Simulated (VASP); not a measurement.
Input of a VASP 6.6.1 run:

The input INCAR:

```
SYSTEM = NaF
PREC = Accurate
ENCUT = 600
EDIFF = 1E-6
ISMEAR = 0
SIGMA = 0.01
LREAL = .False.
LASPH = .True.
NELM = 120
ALGO = Normal
ISIF = 2
LWAVE = .False.
LCHARG = .True.
GGA = PE
LELF = .True.
LVHAR = .True.
NBANDS = 14
GGA_COMPAT = .False.
```

KPOINTS

```
Automatic mesh
0
Gamma
  6 6 6
  0 0 0
```

Contents of POSCAR:

```
NaF
1.0
    0.0000000000      2.5312613515      2.5312613515
    2.4300108974      0.0000000000      2.5312613515
    2.4300108974      2.5312613515      0.0000000000
Na F
1 1
Direct
    0.0000000000      0.0000000000      0.0000000000
    0.2500000000      0.2500000000      0.2500000000
```

Potentials or basis: VASP PAW PBE potentials, release 64 (Na_pv, F).

Launch:

```console
$ cat potpaw_PBE.64/Na_pv/POTCAR potpaw_PBE.64/F/POTCAR > POTCAR
$ mpirun -np 1 vasp_std > vasp.out
```

**Question.** Predict the pressure.

**Answer.** 3.7 GPa.

**Question.** Estimate the band gap on the k mesh.

**Answer.** 5.73 eV.

Stress tensor (GPa, compression positive):
```
3.60 0.00 0.00
0.00 3.70 0.00
0.00 0.00 3.70
```

Caveat: the cell differs from its parent crystal (uniaxial x strain -4.0%); the cell stands under pressure; the structure was generated, so it needn't be the stable form of NaF.

The PBE single point behind this (2 atoms in its input) took 29 s of wall time on one MPI rank of Intel Xeon 8259CL. The host was shared, so the time is rough.
